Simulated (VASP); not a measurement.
# AsSe2 (C222) in VASP: notebook, part 2 of 2

VASP 6.6.1. Earlier steps stand in the parts before.

## Step 3: Relaxation of cell and atoms, PBE

Input file INCAR:

```
ALGO     = Normal         # electronic algorithm
EDIFF    = 1E-7           # SCF threshold, eV
EDIFFG   = -0.04          # ionic threshold
ENCUT    = 600            # plane-wave cutoff, eV
GGA      = PE             # functional
IBRION   = 2              # ionic algorithm
ISIF     = 3              # what is computed and relaxed
ISMEAR   = 0              # smearing method
LASPH    = T              # aspherical terms in the spheres
LCHARG   = F              # write CHGCAR
LREAL    = F              # projectors in reciprocal space
LWAVE    = F              # write WAVECAR
NELM     = 80             # most SCF steps
NSW      = 90             # ionic steps
PREC     = Accurate       # precision mode
SIGMA    = 0.1            # smearing width, eV
```

Input file KPOINTS:

```
k-points
0
Gamma
  6 6 4
```

Input file POSCAR:

```
AsSe2
1.0
    2.1486386900     -2.9616068600      0.0000000000
    2.1486386900      2.9616068600      0.0000000000
    0.0000000000      0.0000000000      5.9427347200
As Se
1 2
Direct
    0.0000000000      0.0000000000      0.0000000000
    0.0000000000      0.5000000000      0.2645697600
    0.5000000000      0.0000000000      0.7354302400
```

Potentials or basis: VASP PAW PBE potentials, release 64 (As, Se).

Launch:

```console
> cat potpaw_PBE.64/As/POTCAR potpaw_PBE.64/Se/POTCAR > POTCAR
> mpirun -np 1 vasp_std > vasp.out
```

OUTCAR:

```text
EDIFF = 1E-7
   EDIFFG = -0.04
   ENCUT = 600
   GGA = PE
   IBRION = 2
   ISIF = 3
   ISMEAR = 0
   LASPH = T
   LREAL = F
   NELM = 80
   NSW = 90
   PREC = Accurate

 ion  position               nearest neighbor table
   1  0.000  0.000  0.000-   2 2.41   3 2.41   2 2.41   3 2.41
   2  0.000  0.500  0.265-   1 2.41   1 2.41
   3  0.500  0.000  0.735-   1 2.41   1 2.41

  LATTYP: Found a base centered orthorhombic cell.
 ALAT       =     4.2972773800
 B/A-ratio  =     1.3783642982
 C/A-ratio  =     1.3829069419

  Lattice vectors:

 A1 = (   2.1486386900,  -2.9616068600,   0.0000000000)
 A2 = (   2.1486386900,   2.9616068600,   0.0000000000)
 A3 = (   0.0000000000,   0.0000000000,   5.9427347200)

Analysis of symmetry for initial positions (statically):
[... 383 lines left out ...]
      1     -11.9666      2.00000
      2      -9.5894      2.00000
      3      -6.2688      2.00000
      4      -0.6643      2.00000
      5      -0.6413      2.00000
      6       0.9475      2.00000
      7       1.7087      2.00000
      8       2.7214      2.00000
      9       2.7466      2.00000
     10       4.0931      0.00000
     11       5.4207      0.00000
     12       5.4306      0.00000
[... 331 lines left out ...]
 k-point    24 :       0.5000    0.3333    0.2500
  band No.  band energies     occupation
      1     -10.1163      2.00000
      2      -9.6403      2.00000
      3      -7.8131      2.00000
      4      -2.3974      2.00000
      5      -1.2994      2.00000
      6      -0.6660      2.00000
      7       0.2312      2.00000
      8       1.7917      2.00000
      9       2.4956      2.00000
     10       5.0320      0.00000
     11       5.1192      0.00000
     12       7.5397      0.00000

 [... further k-points ...]

------------------------ aborting loop because EDIFF is reached ----------------------------------------

  FORCE on cell =-STRESS in cart. coord.  units (eV):
  Direction    XX          YY          ZZ          XY          YZ          ZX
  --------------------------------------------------------------------------------------
  -------------------------------------------------------------------------------------
  Total        0.0246705     -0.0597198      0.0237776      0.0000000      0.0000000      0.0000000
  in kB        0.4986271     -1.2070263      0.4805812      0.0000000      0.0000000      0.0000000
  external PRESSURE =      -0.0759393 kB  Pullay stress =       0.0000000 kB
[... 18 lines left out ...]
  FREE ENERGIE OF THE ION-ELECTRON SYSTEM (eV)
  ---------------------------------------------------
  free  energy   TOTEN  =       -11.3200216407 eV

  energy  without entropy=      -11.3161063258  energy(sigma->0) =      -11.31806398

 reached required accuracy - stopping structural energy minimisation
```

It took 7.5 min on 1 thread of Intel Xeon 6975P-C (Granite Rapids), shared host; peak memory 0.23 GiB.

Results:

```
Free energy                           : -11.3200 eV
Relaxed volume                        : 26.42 Å³/atom
Relaxed cell                          : a = 3.820 Å, b = 3.820 Å, c = 5.431 Å, α = 90.00°, β = 90.00°, γ = 90.56°
Space group after relaxing (to 0.1 Å) : P-4m2 (No. 115)
Energy gained by relaxing             : 91.8 meV/atom
Ionic steps                           : 35
Pressure after relaxing               : 0.0 GPa
Largest force after relaxing          : 0.020 eV/Å
Band gap on the k mesh                : zero (an odd number of electrons rules out a gap without spin polarisation)
```

Forces on the atoms (eV/Å):
```
As   0.000  0.000  0.000
Se   0.000  0.000  0.020
Se   0.000  0.000 -0.020
```

Stress tensor (GPa, compression positive):
```
 0.05  0.00  0.00
 0.00 -0.12  0.00
 0.00  0.00  0.05
```

The path:
```
step  energy change (eV)  largest force (eV/Å)  pressure (GPa)  volume (Å³)
   1              0.0000                0.9270            6.31        75.63
   2             -0.1014                0.4699           -2.60        87.03
   3             -0.1501                0.0263            0.06        82.52
   4             -0.1501                0.0105            0.16        82.38
   5             -0.1544                0.0071            0.15        82.63
   6             -0.1659                0.0046            0.12        83.33
   7             -0.1838                0.0336            0.07        84.62
   8             -0.2055                0.0798           -0.08        86.70
   9             -0.1975                0.0095           -0.81        88.96
  10             -0.2110                0.0720           -0.23        87.53
  11             -0.2225                0.2097            0.34        86.12
  12             -0.2230                0.2592            0.51        85.70
  13             -0.2270                0.2295            0.20        85.83
  14             -0.2276                0.1696           -0.48        86.08
  15             -0.2288                0.1967           -0.18        85.98
  16             -0.2323                0.1681           -0.27        85.75
  17             -0.2406                0.1013           -0.55        85.08
  18             -0.2516                0.0070           -1.10        83.74
  19             -0.2299                0.4416           -2.09        81.11
  20             -0.2536                0.0650           -1.29        83.25
  21             -0.2563                0.0619           -1.19        82.83
  22             -0.2626                0.0606           -0.86        81.57
  23             -0.2663                0.0753           -0.10        79.10
  24             -0.2666                0.0710           -0.29        79.67
  25             -0.2679                0.0413           -0.18        79.62
  26             -0.2700                0.0423            0.14        79.45
  27             -0.2701                0.0736            0.26        79.39
  28             -0.2710                0.0665            0.15        79.58
  29             -0.2725                0.0432           -0.18        80.15
  30             -0.2726                0.0361           -0.27        80.32
  31             -0.2734                0.0512           -0.16        80.11
  32             -0.2743                0.0835            0.10        79.64
  33             -0.2750                0.0427           -0.06        79.63
  34             -0.2751                0.0202           -0.14        79.62
  35             -0.2754                0.0203           -0.01        79.27
```

Final structure:
```
As Se
1.0
     2.68818   -2.71466    0.00000
     2.68818    2.71466    0.00000
     0.00000    0.00000    5.43137
As Se
1 2
Cartesian
  0.0000 0.0000 0.0000
  1.3441 1.3573 1.6334
  1.3441 -1.3573 3.7979
```
